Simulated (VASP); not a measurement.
Al13Ga3P16, 64 atoms in the cell. The typed cell holds 64 atoms: a = 10.931 Å, b = 10.931 Å, c = 10.931 Å, α = 90.00°, β = 90.00°, γ = 90.00°. 

```yaml
Program: VASP 6.6.1
Task: single point
Functional: PBEsol
Potentials_or_basis: VASP PAW PBE potentials, release 64 (Al, Ga_d, P)
Cutoff: 520 eV
k_mesh: 1 × 1 × 1, shifted
Occupations: fermi-dirac, width 0.05 eV
Spin: no spin polarisation
Dipole_correction: no
Further_INCAR_settings: LREAL = Auto; ALGO = Normal; EDIFF = 1e-06; NBANDS = 196; ISYM = 0
```

Potentials or basis: VASP PAW PBE potentials, release 64 (Al, Ga_d, P).

The run is started by

```console
$ cat potpaw_PBE.64/Al/POTCAR potpaw_PBE.64/Ga_d/POTCAR potpaw_PBE.64/P/POTCAR > POTCAR
$ mpirun -np 1 vasp_std > vasp.out
```

Hardware: 1 thread of Intel Xeon 8259CL, on a shared host.

Estimate the wall time of this run.

Wall time 78 min on 1 thread of Intel Xeon 8259CL, on a shared host, peak memory 1.4 GiB. Counts: scf iterations 17, k points 4.
